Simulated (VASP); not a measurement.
YbRh:

```xyz
2
Lattice="3.3208 0.0000 0.0000 0.0000 3.3208 0.0000 0.0000 0.0000 3.3208" Properties=species:S:1:pos:R:3 pbc="T T T"
Yb    1.6604    1.6604    1.6604
Rh    0.0000    0.0000    0.0000
```

Base run:

| Item | Value |
| --- | --- |
| Program | VASP 6.6.1 |
| Functional | PBEsol |
| Potentials or basis | VASP PAW PBE potentials, release 64 (Yb, Rh_pv) |
| Cutoff | 600 eV |
| k mesh | 6 × 6 × 6 |
| Occupations | gaussian, width 0.1 eV |
| Spin | no spin polarisation |

Its results: pressure 3.8 GPa.

The run is repeated on the same cell with these changes: spin from no spin polarisation to non-collinear spin, zero start, spin-orbit coupling; further incar settings from ALGO = Normal; EDIFF = 1e-06; NBANDS = 26 to ALGO = Normal; EDIFF = 1e-06; NBANDS = 51. What comes out?

Pressure 1.4 GPa; net moment 0.00 μB per cell.

Caveats: the PAW data sets were made with another functional, which shifts forces and pressure a little; the cell stands under pressure (at least some runs).

Wall times with 2 atoms in the input: PBEsol single point, 1.8 min; PBEsol single point with spin-orbit coupling, 7.5 min. They ran on one MPI rank of Intel Xeon 8481C. The times give a sense of scale, and aren't a controlled comparison. The hosts were shared with other jobs, which can slow a run.
